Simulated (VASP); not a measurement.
# Mg (I4_1/amd) in VASP: further runs, part 2 of 2

VASP 6.6.1. Earlier steps stand in the parts before.

## Step 4: Single point, PBE (20.07 Å³/atom)

This run uses another cell than the first one, of 20.07 Å³/atom.

The input, INCAR:

```
SYSTEM = Mg
PREC = Accurate
ENCUT = 520
EDIFF = 1E-6
ISMEAR = -1
SIGMA = 0.05
LREAL = .False.
LASPH = .True.
NELM = 60
ALGO = Normal
ISIF = 2
LWAVE = .False.
LCHARG = .False.
GGA = PE
NBANDS = 9
```

The input, KPOINTS:

```
regular mesh
0
Gamma
  16 16 16
  0 0 0
```

The input, POSCAR:

```
Mg
1.0
   -2.6655954601      2.6655954601      1.4122708706
    2.6655954601     -2.6655954601      1.4122708706
    2.6655954601      2.6655954601     -1.4122708706
Mg
2
Direct
   -0.3750000000     -0.1250000000     -0.2500000000
    0.3750000000      0.1250000000      0.2500000000
```

Potentials or basis: VASP PAW PBE potentials, release 64 (Mg).

Started as:

```sh
$ cat potpaw_PBE.64/Mg/POTCAR > POTCAR
$ mpirun -np 1 vasp_std > vasp.out
```

OUTCAR:

```text
SYSTEM = Mg
   PREC = Accurate
   ENCUT = 520
   EDIFF = 1E-6
   ISMEAR = -1
   LREAL = .False.
   LASPH = .True.
   NELM = 60
   ISIF = 2
   GGA = PE

 ion  position               nearest neighbor table
   1  0.625  0.875  0.750-   2 2.76   2 2.76   2 2.76   2 2.76   2 3.40   2 3.40   2 3.40   2 3.40

   2  0.375  0.125  0.250-   1 2.76   1 2.76   1 2.76   1 2.76   1 3.40   1 3.40   1 3.40   1 3.40

  LATTYP: Found a body centered tetragonal cell.
 ALAT       =     5.3311909202
 C/A-ratio  =     0.5298144042

  Lattice vectors:

 A1 = (  -2.6655954601,   2.6655954601,   1.4122708706)
 A2 = (   2.6655954601,  -2.6655954601,   1.4122708706)
 A3 = (   2.6655954601,   2.6655954601,  -1.4122708706)

Analysis of symmetry for initial positions (statically):
=====================================================================
 Subroutine PRICEL returns:
 Original cell was already a primitive cell.

 Routine SETGRP: Setting up the symmetry group for a
 body centered tetragonal supercell.

 Subroutine GETGRP returns: Found 16 space group operations
 (whereof  4 operations were pure point group operations)
[... 172 lines left out ...]

 k-point     1 :       0.0000    0.0000    0.0000
  band No.  band energies     occupation
      1      -4.1522      2.00000
      2       5.4107      0.00000
      3       5.4107      0.00000
      4       6.0565      0.00000
      5       7.1633      0.00000
      6      13.2553      0.00000
      7      14.8936      0.00000
      8      16.0804      0.00000
      9      16.0804      0.00000
[... 265 lines left out ...]
 k-point    24 :      -0.0625    0.0625    0.0000
  band No.  band energies     occupation
      1      -4.1107      2.00000
      2       4.6465      0.00000
      3       5.4456      0.00000
      4       6.4709      0.00000
      5       7.6117      0.00000
      6      12.8822      0.00000
      7      14.4374      0.00000
      8      16.3861      0.00000
      9      16.5095      0.00000

 [... further k-points ...]

------------------------ aborting loop because EDIFF is reached ----------------------------------------

  FORCE on cell =-STRESS in cart. coord.  units (eV):
  Direction    XX          YY          ZZ          XY          YZ          ZX
  --------------------------------------------------------------------------------------
  -------------------------------------------------------------------------------------
  Total        2.5980479      2.5980479      2.5995694      0.0000000     -0.0000000      0.0000000
  in kB      103.7029847    103.7029847    103.7637179      0.0000000     -0.0000000      0.0000000
  external PRESSURE =     103.7232291 kB  Pullay stress =       0.0000000 kB

 VOLUME and BASIS-vectors are now :
 -----------------------------------------------------------------------------
  energy-cutoff  :      520.00
  volume of cell :       40.14
      direct lattice vectors                 reciprocal lattice vectors
    -2.665595460  2.665595460  1.412270871     0.000000000  0.187575349  0.354039732
     2.665595460 -2.665595460  1.412270871     0.187575349  0.000000000  0.354039732
     2.665595460  2.665595460 -1.412270871     0.187575349  0.187575349  0.000000000

 POSITION                                       TOTAL-FORCE (eV/Angst)
 -----------------------------------------------------------------------------------
      2.66560      1.33280      1.05920        -0.000000     -0.000000     -0.000000
      0.00000      1.33280      0.35307         0.000000      0.000000      0.000000
 -----------------------------------------------------------------------------------
    total drift:                               -0.000000     -0.000000     -0.000000

  FREE ENERGIE OF THE ION-ELECTRON SYSTEM (eV)
  ---------------------------------------------------
  free  energy   TOTEN  =        -2.1804725405 eV

  energy  without entropy=       -2.1734066073  energy(sigma->0) =       -2.17693957
```

It took 1.9 min on 1 thread of Intel Xeon Platinum 8488C (Sapphire Rapids), shared host; peak memory 0.26 GiB.

Results:

```
Free energy            : -2.1805 eV
Pressure               : 10.4 GPa
Band gap on the k mesh : zero (bands 2 and 3 overlap by 5.95 eV)
```

Caveat: the cell stands under pressure.

## Step 5: Single point, PBE (20.07 Å³/atom)

This run uses another cell than the first one, of 20.07 Å³/atom.

The input, INCAR:

```
ALGO     = Normal         # electronic algorithm
EDIFF    = 1E-7           # SCF threshold, eV
ENCUT    = 520            # plane-wave cutoff, eV
GGA      = PE             # functional
ISIF     = 2              # what is computed and relaxed
ISMEAR   = -1             # smearing method
LASPH    = T              # aspherical terms in the spheres
LCHARG   = F              # write CHGCAR
LREAL    = F              # projectors in reciprocal space
LWAVE    = F              # write WAVECAR
NBANDS   = 9              # bands
NELM     = 60             # most SCF steps
PREC     = Accurate       # precision mode
SIGMA    = 0.05           # smearing width, eV
```

The input, KPOINTS:

```
k-points
0
Gamma
  16 16 16
```

POSCAR is that of step 4.

Started as:

```sh
$ cat potpaw_PBE.64/Mg/POTCAR > POTCAR
$ mpirun -np 1 vasp_std > vasp.out
```

Run time: 2.2 min. Hardware: 1 thread of Intel Xeon Platinum 8488C (Sapphire Rapids), shared host; peak memory 0.26 GiB.

Results (log left out):

* Free energy: -2.1805 eV
* Pressure: 10.4 GPa
* Band gap on the k mesh: zero (bands 2 and 3 overlap by 5.95 eV)

Levels at points of the mesh, in eV from the Fermi level:
```tsv
k point	band 1	band 2	band 3	band 4	band 5	band 6
(0.00, 0.00, 0.00)	-7.55	2.01	2.01	2.66	3.77	9.86
(0.50, 0.00, 0.00)	-1.93	-1.44	2.82	2.91	3.07	4.23
(0.50, 0.50, 0.00)	-4.93	-4.93	4.25	4.25	5.71	5.71
(0.50, 0.50, 0.50)	-2.53	-2.53	-2.23	-2.23	9.80	9.80
```

Caveat: the cell stands under pressure.

## Step 6: Single point, PBE (22.64 Å³/atom)

This run uses another cell than the first one, of 22.64 Å³/atom.

The input, INCAR:

```
SYSTEM = Mg
ALGO = Normal
EDIFF = 1E-6
ENCUT = 520
GGA = PE
ISIF = 2
ISMEAR = -1
LASPH = .TRUE.
LCHARG = .FALSE.
LREAL = .FALSE.
LWAVE = .FALSE.
NBANDS = 9
NELM = 100
PREC = Accurate
SIGMA = 0.05
```

The input, KPOINTS:

```
k-points
0
G
  16 16 16
  0 0 0
```

The input, POSCAR:

```
Mg
1.0
   -2.7837081845      2.7837081845      1.4609896469
    2.7837081845     -2.7837081845      1.4609896469
    2.7837081845      2.7837081845     -1.4609896469
Mg
2
Direct
   -0.3750000000     -0.1250000000     -0.2500000000
    0.3750000000      0.1250000000      0.2500000000
```

Potentials or basis: VASP PAW PBE potentials, release 64 (Mg).

Started as:

```sh
$ cat potpaw_PBE.64/Mg/POTCAR > POTCAR
$ mpirun -np 1 vasp_std > vasp.out
```

Wall time 2 min (1 thread of Intel Xeon Platinum 8488C (Sapphire Rapids), shared host); peak memory 0.27 GiB.

The run converged. Its results:

- Free energy: -2.4055 eV
- Pressure: 4.2 GPa
- Band gap on the k mesh: zero (bands 2 and 3 overlap by 5.65 eV)

Levels at points of the mesh, in eV from the Fermi level:
```tsv
k point	band 1	band 2	band 3	band 4	band 5
(0.00, 0.00, 0.00)	-7.00	1.79	1.79	2.74	3.17
(0.50, 0.00, 0.00)	-1.69	-1.34	2.52	2.74	3.12
(0.50, 0.50, 0.00)	-4.59	-4.59	3.89	3.89	5.26
(0.50, 0.50, 0.50)	-2.26	-2.26	-2.23	-2.23	9.30
```

Caveat: the cell stands under pressure.

## Step 7: Summary

```csv
cell,gap on the mesh (eV),pressure (GPa)
"a = 3.839 Å, angles 97.2, 97.2, 138.6°, 2 atoms",none,21.1
"a = 4.026 Å, angles 97.1, 97.1, 138.9°, 2 atoms",none,10.4
"a = 4.199 Å, angles 97.0, 97.0, 139.3°, 2 atoms",none,4.2
```

Alike in all rows: task single point; level PBE; potentials or basis VASP PAW PBE potentials, release 64 (Mg); no spin polarisation; k mesh 16 × 16 × 16; cutoff (eV) 520; smearing fermi-dirac 0.05 eV.

Caveats: the cell stands under pressure.

Absolute energies hang on the potentials; compare differences alone.
